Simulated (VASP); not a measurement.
# MnPb (P1) in VASP: single point with PBE

Aim: the single point of MnPb with PBE.

Everything below comes from runs of VASP 6.6.1. Logs are shortened: lines on timing, memory, paths and dates and some standing lists are left out, and cuts for length are marked.

## 1. The cell of the first run

The typed cell holds 2 atoms: a = 3.405 Å, b = 3.412 Å, c = 3.182 Å, α = 88.12°, β = 88.15°, γ = 89.23°.

## 2. Single point, PBE, collinear spin, ferromagnetic start

INCAR

```
ALGO = Normal ; EDIFF = 1E-6
ENCUT = 500 ; GGA = PE
GGA_COMPAT = F ; ISIF = 2
ISMEAR = -1 ; ISPIN = 2
LASPH = T ; LCHARG = F
LMAXMIX = 4 ; LORBIT = 11
LREAL = F ; LWAVE = F
MAGMOM = 0 5 ; NBANDS = 24
NELM = 200 ; PREC = Accurate
SIGMA = 0.15
```

KPOINTS

```
Automatic mesh
0
Gamma
  2 2 2
  0.5 0.5 0.5
```

POSCAR

```
MnPb
1.0
    3.4047480000      0.0225920000      0.0529910000
    0.0225920000      3.4110620000      0.0538920000
    0.0529910000      0.0538920000      3.1808720000
Pb Mn
1 1
Direct
    0.6966420000      0.8836390000      0.1414340000
    1.2245840000      1.3271990000      0.7172420000
```

Potentials or basis: VASP PAW PBE potentials, release 64 (Pb_d, Mn_pv).

Run with:

```
$ cat potpaw_PBE.64/Pb_d/POTCAR potpaw_PBE.64/Mn_pv/POTCAR > POTCAR
$ mpirun -np 1 vasp_std > vasp.out
```

OUTCAR:

```text
EDIFF = 1E-6
   ENCUT = 500
   GGA = PE
   ISIF = 2
   ISMEAR = -1
   ISPIN = 2
   LASPH = T
   LORBIT = 11
   LREAL = F
   NELM = 200
   PREC = Accurate

 ion  position               nearest neighbor table
   1  0.697  0.884  0.141-   2 2.58   2 2.67   2 2.86   2 2.90   2 2.93   2 3.03   2 3.06   2 3.18

   2  0.225  0.327  0.717-   1 2.58   1 2.67   1 2.86   1 2.90   1 2.93   1 3.03   1 3.06   1 3.18

  LATTYP: Found a triclinic cell.
 ALAT       =     3.1817698022
 B/A-ratio  =     1.4419570561
 C/A-ratio  =     1.0702330787
 COS(alpha) =     0.0123763596
 COS(beta)  =     0.0323217931
 COS(gamma) =     0.6690840245

  Lattice vectors:

 A1 = (   0.0529910000,   0.0538920000,   3.1808720000)
 A2 = (   0.0303990000,  -3.3571700000,   3.1269800000)
 A3 = (   3.4047480000,   0.0225920000,   0.0529910000)

Analysis of symmetry for initial positions (statically):
=====================================================================
 Subroutine PRICEL returns:
 Original cell was already a primitive cell.

 Routine SETGRP: Setting up the symmetry group for a
 triclinic supercell.

 Subroutine GETGRP returns: Found  1 space group operations
 (whereof  1 operations were pure point group operations)
 out of a pool of  2 trial point group operations.

The static configuration has the point symmetry C_1 .

Analysis of symmetry for dynamics (positions and initial velocities):
=====================================================================
 Subroutine PRICEL returns:
 Original cell was already a primitive cell.

 Routine SETGRP: Setting up the symmetry group for a
 triclinic supercell.

 Subroutine GETGRP returns: Found  1 space group operations
 (whereof  1 operations were pure point group operations)
 out of a pool of  2 trial point group operations.

The dynamic configuration has the point symmetry C_1 .

Analysis of structural, dynamic, and magnetic symmetry:
=====================================================================
 Subroutine PRICEL returns:
 Original cell was already a primitive cell.

 Routine SETGRP: Setting up the symmetry group for a
 triclinic supercell.

 Subroutine GETGRP returns: Found  1 space group operations
 (whereof  1 operations were pure point group operations)
 out of a pool of  2 trial point group operations.

The overall configuration has the point symmetry C_1 .

 Subroutine INISYM returns: Found  1 space group operations
 (whereof  1 operations are pure point group operations),
 and found     1 'primitive' translations

----------------------------------------------------------------------------------------

                                     Primitive cell

  volume of cell :      36.9211

  direct lattice vectors                    reciprocal lattice vectors
     3.404748000  0.022592000  0.052991000     0.293795578 -0.001869027 -0.004862753
     0.022592000  3.411062000  0.053892000    -0.001869027  0.293254215 -0.004937330
     0.052991000  0.053892000  3.180872000    -0.004862753 -0.004937330  0.314543862

  length of vectors
     3.405235291  3.411562503  3.181769802     0.293841762  0.293301730  0.314620192

  position of ions in fractional coordinates (direct lattice)
     0.696642000  0.883639000  0.141434000
     0.224584000  0.327199000  0.717242000

  ion indices of the primitive-cell ions
   primitive index   ion index
                 1           1
                 2           2

----------------------------------------------------------------------------------------

 KPOINTS: Automatic mesh

Automatic generation of k-mesh.
 Grid dimensions read from file:
 generate k-points for:    2    2    2

 Generating k-lattice:

  Cartesian coordinates                     Fractional coordinates (reciprocal lattice)
     0.146897789 -0.000934513 -0.002431377     0.500000000  0.000000000  0.000000000
    -0.000934513  0.146627107 -0.002468665    -0.000000000  0.500000000 -0.000000000
    -0.002431377 -0.002468665  0.157271931     0.000000000  0.000000000  0.500000000

  Length of vectors
     0.146920881  0.146650865  0.157310096

  Shift w.r.t. Gamma in fractional coordinates (k-lattice)
     0.500000000  0.500000000  0.500000000

 Subroutine IBZKPT returns following result:
 ===========================================

 Found      4 irreducible k-points:

 Following reciprocal coordinates:
            Coordinates               Weight
  0.250000  0.250000  0.250000      2.000000
 -0.250000  0.250000  0.250000      2.000000
  0.250000 -0.250000  0.250000      2.000000
 -0.250000 -0.250000  0.250000      2.000000
   k-points           NKPTS =      4   k-points in BZ     NKDIM =      4   number of bands    NBANDS=     24
   number of dos      NEDOS =    301   number of ions     NIONS =      2
   total plane-waves  NPLWV =  18816
   dimension x,y,z NGX =    28 NGY =   28 NGZ =   24
   dimension x,y,z NGXF=    56 NGYF=   56 NGZF=   48
   ions per type =               1   1
   NGX,Y,Z   is equivalent  to a cutoff of  13.67, 13.64, 12.54 a.u.
   NGXF,Y,Z  is equivalent  to a cutoff of  27.34, 27.29, 25.08 a.u.
 SYSTEM =  unknown system
   PREC   = accura    normal or accurate (medium, high low for compatibility)
   ISTART =      0    job   : 0-new  1-cont  2-samecut
   ICHARG =      2    charge: 1-file 2-atom 10-const
   ISPIN  =      2    spin polarized calculation?
   LNONCOLLINEAR =      F non collinear calculations
   LSORBIT =      F    spin-orbit coupling
   LASPH  =      T    aspherical Exc in radial PAW
   ENCUT  =  500.0 eV  36.75 Ry    6.06 a.u.   6.21  6.22  5.80*2*pi/ulx,y,z
   NELM   =    200;   NELMIN=  2; NELMDL= -5     # of ELM steps
   EDIFF  = 0.1E-05   stopping-criterion for ELM
   LREAL  =      F    real-space projection
   EDIFFG = 0.1E-04   stopping-criterion for IOM
   NSW    =      0    number of steps for IOM
   IBRION =     -1    ionic relax: 0-MD 1-quasi-New 2-CG
   NFREE  =      0    steps in history (QN), initial steepest desc. (CG)
   ISIF   =      2    stress and relaxation
   ISYM   =      2    0-nonsym 1-usesym 2-fastsym
   POTIM  = 0.5000    time-step for ionic-motion
   TEBEG  =    0.0;   TEEND  =   0.0 temperature during run
   PSTRESS=    0.0 pullay stress
   NELECT =      27.0000    total number of electrons
   NUPDOWN=      -1.0000    fix difference up-down
   EMIN   =  10.00;   EMAX   =-10.00  energy-range for DOS
   EFERMI =   0.00;   METHOD = LEGACY
   ISMEAR =    -1;   SIGMA  =   0.15  broadening in eV -4-tet -1-fermi 0-gaus
   EFERMI_NEDOS =   21; number of points for ismear=-14 and -15
   IALGO  =     38    algorithm
   IMIX   =      4    mixing-type and parameters
     AMIX     =   0.40;   BMIX     =  1.00
     AMIX_MAG =   1.60;   BMIX_MAG =  1.00
  volume/ion in A,a.u.               =      18.46       124.58
  Fermi-wavevector in a.u.,A,eV,Ry     =   1.474930  2.787213 29.598354  2.175418
  Thomas-Fermi vector in A             =   2.589641
   LORBIT       =     11    0 simple, 1 ext, 2 COOP (PROOUT), +10 PAW based schemes
   GGA     = PE    functional components
   LHFCALC =     F    Hartree Fock is set to
   AEXX    =    0.0000 exact exchange contribution
   IVDW    =     0    specifies the selected vdW correction
   LEPSILON=     F    determine dielectric tensor
   LRPA    =     F    only Hartree local field effects (RPA)
 spin polarized calculation
  energy-cutoff  :      500.00
  volume of cell :       36.92
 maximum number of plane-waves:       935
 NGX is ok and might be reduce to    28
   NGX = 13   NGY = 13   NGZ = 11

 number of electron      27.0000008 magnetization       1.0355651

 Free energy of the ion-electron system (eV)
  ---------------------------------------------------
  ext. energy  EPLUGINS =         0.00000000
  ---------------------------------------------------
  free energy    TOTEN  =       -10.04724116 eV

  energy without entropy =       -9.82717930  energy(sigma->0) =       -9.93721023

 E-fermi :   9.3106     XC(G=0): -11.9228

 val. band max:        9.3085800092   @ k =   0.2500   0.2500   0.2500
 cond. band min:       9.3234234861   @ k =   0.2500  -0.2500   0.2500
 fundamental gap:      0.0148434768
 Fermi energy:         9.3106249251

 spin component 1

 k-point     1 :       0.2500    0.2500    0.2500
  band No.  band energies     occupation
      1     -39.2458      1.00000
      2     -39.2126      1.00000
      3     -39.1051      1.00000
      4      -7.4778      1.00000
      5      -7.4681      1.00000
      6      -7.4516      1.00000
[... 16 lines left out ...]
     23      24.2080      0.00000
     24      26.6652      0.00000
[... 57 lines left out ...]
      1     -39.2458      1.00000
      2     -39.2127      1.00000
      3     -39.1051      1.00000
      4      -7.4843      1.00000
      5      -7.4698      1.00000
      6      -7.4486      1.00000
[... 16 lines left out ...]
     23      25.1703      0.00000
     24      26.9372      0.00000
 Fermi energy:         9.3106249251

 spin component 2

 k-point     1 :       0.2500    0.2500    0.2500
  band No.  band energies     occupation
      1     -37.6971      1.00000
      2     -37.6796      1.00000
      3     -37.5136      1.00000
      4      -7.5592      1.00000
      5      -7.5478      1.00000
      6      -7.5343      1.00000
[... 16 lines left out ...]
     23      24.1014      0.00000
     24      26.6267      0.00000
[... 58 lines left out ...]
      2     -37.6796      1.00000
      3     -37.5137      1.00000
      4      -7.5655      1.00000
      5      -7.5495      1.00000
      6      -7.5298      1.00000
[... 16 lines left out ...]
     23      25.0137      0.00000
     24      26.6155      0.00000

------------------------ aborting loop because EDIFF is reached ----------------------------------------

  FORCE on cell =-STRESS in cart. coord.  units (eV):
  Direction    XX          YY          ZZ          XY          YZ          ZX
  --------------------------------------------------------------------------------------
  -------------------------------------------------------------------------------------
  Total        0.2734969     -0.0039053      1.4941792     -0.3852153     -0.8592587      0.4367143
  in kB       11.8683031     -0.1694675     64.8393998    -16.7162872    -37.2872382     18.9510696
  external PRESSURE =      25.5127451 kB  Pullay stress =       0.0000000 kB

 VOLUME and BASIS-vectors are now :
 -----------------------------------------------------------------------------
  energy-cutoff  :      500.00
  volume of cell :       36.92
      direct lattice vectors                 reciprocal lattice vectors
     3.404748000  0.022592000  0.052991000     0.293795578 -0.001869027 -0.004862753
     0.022592000  3.411062000  0.053892000    -0.001869027  0.293254215 -0.004937330
     0.052991000  0.053892000  3.180872000    -0.004862753 -0.004937330  0.314543862

 POSITION                                       TOTAL-FORCE (eV/Angst)
 -----------------------------------------------------------------------------------
      2.39935      3.03751      0.53442         0.305809     -0.813862      0.753399
      0.81005      1.15982      2.31099        -0.305809      0.813862     -0.753399
 -----------------------------------------------------------------------------------
    total drift:                               -0.000185      0.000657     -0.000115

  FREE ENERGIE OF THE ION-ELECTRON SYSTEM (eV)
  ---------------------------------------------------
  free  energy   TOTEN  =       -10.0472411627 eV

  energy  without entropy=       -9.8271792960  energy(sigma->0) =       -9.93721023

 total charge

# of ion       s       p       d       tot
------------------------------------------
    1        1.219   1.051   9.876  12.146
    2        0.285   6.154   5.190  11.630
--------------------------------------------------
tot          1.504   7.205  15.066  23.776

 magnetization (x)

# of ion       s       p       d       tot
------------------------------------------
    1       -0.057  -0.190  -0.010  -0.257
    2       -0.026  -0.020   1.504   1.457
--------------------------------------------------
tot         -0.083  -0.210   1.494   1.200
```

Run time: 10 s. Hardware: 1 thread of Intel Xeon Platinum 8375C at 2.90GHz (Ice Lake), shared host; peak memory 0.16 GiB.

Results:

```
Free energy                                           : -10.0472 eV
Pressure                                              : 2.6 GPa
Largest force                                         : 1.150 eV/Å
Net moment                                            : 1.04 μB per cell
Site moments                                          : Pb -0.26; Mn +1.46 μB
Valence electrons inside the program's atomic spheres : Pb 12.15; Mn 11.63
```

Forces on the atoms (eV/Å):
```
Pb   0.306 -0.814  0.753
Mn  -0.306  0.814 -0.753
```

Levels at points of the mesh, in eV from the Fermi level:
Spin up:
```csv
k point,band 12,band 13,band 14,band 15,band 16,band 17
"(0.25, 0.25, 0.25)",-1.53,-1.25,-1.20,0.64,1.80,2.22
```
Spin down:
```
           k point  band 9  band 10  band 11  band 12  band 13  band 14  band 15  band 16  band 17  band 18
(0.25, 0.25, 0.25)   -9.84    -2.08    -1.83    -0.93    -0.06     0.00     1.36     2.51     2.78     7.80
```

Caveat: the k points lie up to 0.99 Å⁻¹ apart; spin-orbit coupling is left out, which moves the levels of the heavy elements; forces of over 1 eV/Å act on the atoms, so gaps and moduli don't describe the material at rest.
